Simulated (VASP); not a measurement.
# GaN (P1) in VASP: single point with PBE

Aim: the single point of GaN with PBE.

All numbers are computed with VASP 6.6.1; they aren't measurements. Logs are shortened: lines on timing, memory, paths and dates and some standing lists are left out, and cuts for length are marked.

### 1 The cell of the first run

The typed cell holds 4 atoms: a = 3.052 Å, b = 3.272 Å, c = 4.797 Å, α = 91.06°, β = 89.79°, γ = 116.29°.

### 2 Single point, PBE (atoms moved at random and the cell strained at random)

INCAR

```
SYSTEM = GaN
PREC = Accurate
ENCUT = 520
EDIFF = 1E-6
ISMEAR = 0
SIGMA = 0.05
LREAL = .False.
LASPH = .True.
NELM = 80
ALGO = Normal
ISIF = 2
LWAVE = .False.
LCHARG = .True.
GGA = PE
LELF = .True.
LVHAR = .True.
NBANDS = 26
```

KPOINTS

```
Automatic mesh
0
Gamma
  12 12 6
  0 0 0
```

POSCAR

```
GaN
1.0
    3.0518508290      0.0420614454      0.0058085332
   -1.4894991343      2.9136770806     -0.0283865640
    0.0094361276     -0.0478008123      4.7964980118
Ga N
2 2
Direct
    0.3405328729      0.6760270442     -0.0039206266
    0.6440020415      0.3191385852      0.5066057941
    0.3529712765      0.6723946156      0.3736424425
    0.6624938091      0.3324397551      0.8736723901
```

Potentials or basis: VASP PAW PBE potentials, release 64 (Ga_d, N).

Started as:

```
$ cat potpaw_PBE.64/Ga_d/POTCAR potpaw_PBE.64/N/POTCAR > POTCAR
$ mpirun -np 1 vasp_std > vasp.out
```

OUTCAR:

```text
SYSTEM = GaN
   PREC = Accurate
   ENCUT = 520
   EDIFF = 1E-6
   ISMEAR = 0
   LREAL = .False.
   LASPH = .True.
   NELM = 80
   ISIF = 2
   GGA = PE

 ion  position               nearest neighbor table
   1  0.341  0.676  0.996-   3 1.81   4 1.88   4 1.95   4 2.02
   2  0.644  0.319  0.507-   4 1.76   3 1.86   3 1.99   3 2.06
   3  0.353  0.672  0.374-   1 1.81   2 1.86   2 1.99   2 2.06
   4  0.662  0.332  0.874-   2 1.76   1 1.88   1 1.95   1 2.02

  LATTYP: Found a triclinic cell.
 ALAT       =     3.2724497854
 B/A-ratio  =     0.9326793056
 C/A-ratio  =     1.4657965096
 COS(alpha) =     0.0037326725
 COS(beta)  =     0.0184420799
 COS(gamma) =     0.4428657116

  Lattice vectors:

 A1 = (   1.4894991343,  -2.9136770806,   0.0283865640)
 A2 = (   3.0518508290,   0.0420614454,   0.0058085332)
 A3 = (   0.0094361276,  -0.0478008123,   4.7964980118)

Analysis of symmetry for initial positions (statically):
=====================================================================
 Subroutine PRICEL returns:
 Original cell was already a primitive cell.

 Routine SETGRP: Setting up the symmetry group for a
 triclinic supercell.

 Subroutine GETGRP returns: Found  1 space group operations
 (whereof  1 operations were pure point group operations)
 out of a pool of  2 trial point group operations.

The static configuration has the point symmetry C_1 .

Analysis of symmetry for dynamics (positions and initial velocities):
=====================================================================
 Subroutine PRICEL returns:
 Original cell was already a primitive cell.

 Routine SETGRP: Setting up the symmetry group for a
 triclinic supercell.

 Subroutine GETGRP returns: Found  1 space group operations
 (whereof  1 operations were pure point group operations)
 out of a pool of  2 trial point group operations.

The dynamic configuration has the point symmetry C_1 .

 Subroutine INISYM returns: Found  1 space group operations
 (whereof  1 operations are pure point group operations),
 and found     1 'primitive' translations

----------------------------------------------------------------------------------------

                                     Primitive cell

  volume of cell :      42.9476

  direct lattice vectors                    reciprocal lattice vectors
     3.051850829  0.042061445  0.005808533     0.325375465  0.166344913  0.001017646
    -1.489499134  2.913677081 -0.028386564    -0.004703997  0.340837388  0.003405962
     0.009436128 -0.047800812  4.796498012    -0.000421867  0.001815696  0.208504365

  length of vectors
     3.052146194  3.272449785  4.796745473     0.365432427  0.340886862  0.208512697

  position of ions in fractional coordinates (direct lattice)
     0.340532873  0.676027044  0.996079373
     0.644002042  0.319138585  0.506605794
     0.352971276  0.672394616  0.373642442
     0.662493809  0.332439755  0.873672390

  ion indices of the primitive-cell ions
   primitive index   ion index
                 1           1
                 2           2
                 3           3
                 4           4

----------------------------------------------------------------------------------------

 KPOINTS: Automatic mesh

Automatic generation of k-mesh.
 Grid dimensions read from file:
 generate k-points for:   12   12    6

 Generating k-lattice:

  Cartesian coordinates                     Fractional coordinates (reciprocal lattice)
     0.027114622  0.013862076  0.000084804     0.083333333 -0.000000000  0.000000000
    -0.000392000  0.028403116  0.000283830     0.000000000  0.083333333  0.000000000
    -0.000070311  0.000302616  0.034750728    -0.000000000  0.000000000  0.166666667

  Length of vectors
     0.030452702  0.028407239  0.034752116

  Shift w.r.t. Gamma in fractional coordinates (k-lattice)
     0.000000000  0.000000000  0.000000000

 Subroutine IBZKPT returns following result:
 ===========================================

 Found    436 irreducible k-points:

 Following reciprocal coordinates:
            Coordinates               Weight
  0.000000  0.000000  0.000000      1.000000
  0.083333  0.000000  0.000000      2.000000
  0.166667  0.000000 -0.000000      2.000000
  0.250000  0.000000  0.000000      2.000000
  0.333333  0.000000 -0.000000      2.000000
  0.416667 -0.000000  0.000000      2.000000
[... 16 lines left out ...]
  0.250000  0.166667  0.000000      2.000000
  0.333333  0.166667  0.000000      2.000000
 [... further k-points ...]
   k-points           NKPTS =    436   k-points in BZ     NKDIM =    436   number of bands    NBANDS=     26
   number of dos      NEDOS =    301   number of ions     NIONS =      4
   total plane-waves  NPLWV =  20736
   dimension x,y,z NGX =    24 NGY =   24 NGZ =   36
   dimension x,y,z NGXF=    48 NGYF=   48 NGZF=   72
   ions per type =               2   2
   NGX,Y,Z   is equivalent  to a cutoff of  13.07, 12.19, 12.48 a.u.
   NGXF,Y,Z  is equivalent  to a cutoff of  26.14, 24.38, 24.95 a.u.
 SYSTEM =  GaN
   PREC   = accura    normal or accurate (medium, high low for compatibility)
   ISTART =      0    job   : 0-new  1-cont  2-samecut
   ICHARG =      2    charge: 1-file 2-atom 10-const
   ISPIN  =      1    spin polarized calculation?
   LNONCOLLINEAR =      F non collinear calculations
   LSORBIT =      F    spin-orbit coupling
   LASPH  =      T    aspherical Exc in radial PAW
   ENCUT  =  520.0 eV  38.22 Ry    6.18 a.u.   5.67  6.08  8.92*2*pi/ulx,y,z
   NELM   =     80;   NELMIN=  2; NELMDL= -5     # of ELM steps
   EDIFF  = 0.1E-05   stopping-criterion for ELM
   LREAL  =      F    real-space projection
   EDIFFG = 0.1E-04   stopping-criterion for IOM
   NSW    =      0    number of steps for IOM
   IBRION =     -1    ionic relax: 0-MD 1-quasi-New 2-CG
   NFREE  =      0    steps in history (QN), initial steepest desc. (CG)
   ISIF   =      2    stress and relaxation
   ISYM   =      2    0-nonsym 1-usesym 2-fastsym
   POTIM  = 0.5000    time-step for ionic-motion
   TEBEG  =    0.0;   TEEND  =   0.0 temperature during run
   PSTRESS=    0.0 pullay stress
   NELECT =      36.0000    total number of electrons
   NUPDOWN=      -1.0000    fix difference up-down
   EMIN   =  10.00;   EMAX   =-10.00  energy-range for DOS
   EFERMI =   0.00;   METHOD = LEGACY
   ISMEAR =     0;   SIGMA  =   0.05  broadening in eV -4-tet -1-fermi 0-gaus
   EFERMI_NEDOS =   21; number of points for ismear=-14 and -15
   IALGO  =     38    algorithm
   IMIX   =      4    mixing-type and parameters
     AMIX     =   0.40;   BMIX     =  1.00
     AMIX_MAG =   1.60;   BMIX_MAG =  1.00
  volume/ion in A,a.u.               =      10.74        72.46
  Fermi-wavevector in a.u.,A,eV,Ry     =   1.543581  2.916945 32.417817  2.382642
  Thomas-Fermi vector in A             =   2.649224
   LORBIT       =      0    0 simple, 1 ext, 2 COOP (PROOUT), +10 PAW based schemes
   GGA     = PE    functional components
   LHFCALC =     F    Hartree Fock is set to
   AEXX    =    0.0000 exact exchange contribution
   IVDW    =     0    specifies the selected vdW correction
   LEPSILON=     F    determine dielectric tensor
   LRPA    =     F    only Hartree local field effects (RPA)
 non-spin polarized calculation
 Gauss-broadening in eV      SIGMA  =   0.05
  energy-cutoff  :      520.00
  volume of cell :       42.95
 maximum number of plane-waves:      1173
   NGX = 11   NGY = 13   NGZ = 17

 number of electron      36.0000005 magnetization

 Free energy of the ion-electron system (eV)
  ---------------------------------------------------
  ext. energy  EPLUGINS =         0.00000000
  ---------------------------------------------------
  free energy    TOTEN  =       -23.36626029 eV

  energy without entropy =      -23.36626029  energy(sigma->0) =      -23.36626029

 E-fermi :   6.5582     XC(G=0): -11.9990

 val. band max:        6.2976703149   @ k =   0.0000   0.0000   0.0000
 cond. band min:       8.1940452413   @ k =   0.0000   0.0000   0.0000
 fundamental gap:      1.8963749264
 Fermi energy:         6.5582045980

 k-point     1 :       0.0000    0.0000    0.0000
  band No.  band energies     occupation
      1     -10.6465      2.00000
      2      -9.3959      2.00000
      3      -7.5784      2.00000
      4      -7.5425      2.00000
      5      -7.4997      2.00000
      6      -7.3825      2.00000
[... 18 lines left out ...]
     25      18.6817      0.00000
     26      19.3563      0.00000

 k-point     2 :       0.0833    0.0000    0.0000
  band No.  band energies     occupation
      1     -10.5783      2.00000
      2      -9.3811      2.00000
      3      -7.5621      2.00000
      4      -7.5328      2.00000
      5      -7.4924      2.00000
      6      -7.3720      2.00000
[... 18 lines left out ...]
     25      18.5266      0.00000
     26      19.2379      0.00000

 k-point     3 :       0.1667    0.0000   -0.0000
  band No.  band energies     occupation
      1     -10.3909      2.00000
      2      -9.3432      2.00000
      3      -7.5252      2.00000
      4      -7.5092      2.00000
      5      -7.4663      2.00000
      6      -7.3411      2.00000
[... 18 lines left out ...]
     25      18.4823      0.00000
     26      19.0234      0.00000

 k-point     4 :       0.2500    0.0000    0.0000
  band No.  band energies     occupation
      1     -10.1359      2.00000
      2      -9.2973      2.00000
      3      -7.5030      2.00000
      4      -7.4820      2.00000
      5      -7.4287      2.00000
      6      -7.3050      2.00000
[... 18 lines left out ...]
     25      18.4186      0.00000
     26      19.0667      0.00000
[... 496 lines left out ...]
      1     -10.0663      2.00000
      2      -9.2902      2.00000
      3      -7.5058      2.00000
      4      -7.4752      2.00000
      5      -7.3983      2.00000
      6      -7.3182      2.00000
[... 18 lines left out ...]
     25      18.2574      0.00000
     26      19.9095      0.00000

 k-point    23 :       0.2500    0.1667    0.0000
  band No.  band energies     occupation
      1      -9.8505      2.00000
      2      -9.2560      2.00000
      3      -7.5223      2.00000
      4      -7.4368      2.00000
      5      -7.3712      2.00000
      6      -7.2949      2.00000
[... 18 lines left out ...]
     25      18.3447      0.00000
     26      19.6807      0.00000

 k-point    24 :       0.3333    0.1667    0.0000
  band No.  band energies     occupation
      1      -9.6943      2.00000
      2      -9.2293      2.00000
      3      -7.5372      2.00000
      4      -7.4254      2.00000
      5      -7.3514      2.00000
      6      -7.2779      2.00000
[... 18 lines left out ...]
     25      18.4968      0.00000
     26      19.4473      0.00000

 [... further k-points ...]
[... 5 lines left out ...]
  --------------------------------------------------------------------------------------
  -------------------------------------------------------------------------------------
  Total        5.9493199     -1.6160972     14.9878434     -2.1628265      0.7453015      0.3710008
  in kB      221.9418426    -60.2891752    559.1277052    -80.6851376     27.8037804     13.8403374
  external PRESSURE =     240.2601242 kB  Pullay stress =       0.0000000 kB

 VOLUME and BASIS-vectors are now :
 -----------------------------------------------------------------------------
  energy-cutoff  :      520.00
  volume of cell :       42.95
      direct lattice vectors                 reciprocal lattice vectors
     3.051850829  0.042061445  0.005808533     0.325375465  0.166344913  0.001017646
    -1.489499134  2.913677081 -0.028386564    -0.004703997  0.340837388  0.003405962
     0.009436128 -0.047800812  4.796498012    -0.000421867  0.001815696  0.208504365

 POSITION                                       TOTAL-FORCE (eV/Angst)
 -----------------------------------------------------------------------------------
      0.04171      1.93643      4.76048        -0.638262      0.562165     -0.987631
      1.49482      0.93274      2.42462         1.229103     -0.285385     -3.159390
      0.07921      1.95613      1.77514        -1.308408      0.470997      1.627912
      1.53491      0.95473      4.18498         0.717568     -0.747776      2.519110
 -----------------------------------------------------------------------------------
    total drift:                                0.000172      0.000574      0.000729

  FREE ENERGIE OF THE ION-ELECTRON SYSTEM (eV)
  ---------------------------------------------------
  free  energy   TOTEN  =       -23.3662602898 eV

  energy  without entropy=      -23.3662602898  energy(sigma->0) =      -23.36626029
```

Run time: 4.4 min. Hardware: 1 thread of Intel Xeon 6975P-C, shared host; peak memory 0.47 GiB.

Results:

- Free energy: -23.3663 eV
- Pressure: 24.0 GPa
- Largest force: 3.402 eV/Å
- Band gap on the k mesh: 1.90 eV, direct

Forces in eV/Å, atoms in the order of the input:
```
Ga  -0.638  0.562 -0.988
Ga   1.229 -0.285 -3.159
N   -1.308  0.471  1.628
N    0.718 -0.748  2.519
```

Stress tensor (GPa, compression positive):
```
22.19 -8.07  1.38
-8.07 -6.03  2.78
 1.38  2.78 55.91
```

Caveat: the cell differs from its parent crystal (atoms moved at random and the cell strained at random); forces of over 1 eV/Å act on the atoms, so gaps and moduli don't describe the material at rest.
